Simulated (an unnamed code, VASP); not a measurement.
**Two plane-wave programs on Mo**

Contents of INCAR:

```
  PREC = Accurate
  ENCUT = 520
  EDIFF = 1E-6
  ISMEAR = 1
  SIGMA = 0.1
  LREAL = False
  LASPH = True
  NELM = 80
  ALGO = Normal
  ISIF = 2
  LWAVE = False
  LCHARG = True
  GGA = CA
  LELF = True
  LVHAR = True
  NBANDS = 13
```

The input KPOINTS:

```
Automatic mesh
0
Gamma
  14 14 14
```

Contents of POSCAR:

```
Mo
1.0
   -1.5565618036      1.5565618036      1.5565618036
    1.5565618036     -1.5565618036      1.5565618036
    1.5565618036      1.5565618036     -1.5565618036
Mo
1
Direct
    0.0000000000      0.0000000000      0.0000000000
```

Input for the unnamed code:

```yaml
crystal:
  lattice:
    - [-1.5565618036, 1.5565618036, 1.5565618036]
    - [1.5565618036, -1.5565618036, 1.5565618036]
    - [1.5565618036, 1.5565618036, -1.5565618036]
  atoms:
    - { symbol: Mo, position: [0.0, 0.0, 0.0] }
hamiltonian:
  xc: lda
  pseudopotentials:
    kind: paw
    paw:
      Mo: "pseudopotentials/Mo.paw"
basis:
  ecutwfc: 420
  fft_grid_basis: typed
kpoints:
  mp_grid: { grid: [14, 14, 14], shift: [0, 0, 0] }
magnetization:
  spin_polarized: false
scf:
  occupations: { method: cold, width: 0.1 }
  lower_state_search: "off"
output:
  stress: true
```

Alike in both runs: task single point; functional LDA; k mesh 14 × 14 × 14; no spin polarisation.

|  | VASP | unnamed code |
| --- | --- | --- |
| version | VASP 6.6.1 | unnamed code |
| potentials or method | VASP PAW LDA potentials, release 64 (Mo_sv), cutoff 520 eV | plane waves (420 eV) with PAW, scalar-relativistic |
| occupations | methfessel-paxton of order 1, width 0.1 eV | cold, width 0.1 eV |
| valence electrons in the cell | 14 | 14 |

|  | VASP | unnamed code | unnamed code less VASP |
| --- | --- | --- | --- |
| pressure (GPa) | 1.4 | 0.3 | -1.14 |

LDA's correlation is that of Perdew and Zunger in VASP and of Perdew and Wang (1992) in the unnamed code.

Cost of the runs:

|  | unnamed code | VASP |
| --- | --- | --- |
| wall time | 0.66 s | not given |
| run on | 2 threads | 1 core |
| processor | Arm Neoverse V1 | Intel Xeon Platinum 8259CL (Skylake/Cascade Lake) |
| launch command | `dft run input.yaml --threads 2 --pin off --max-ram 5120MiB --backend cpu --events-out ev --progress --plain --runs-dir out` | `mpirun -np 1 vasp_std > vasp.out` |

Each run was timed once on a shared host, so it is rough. A time includes anything else that the run computed. The unnamed code was a development build.
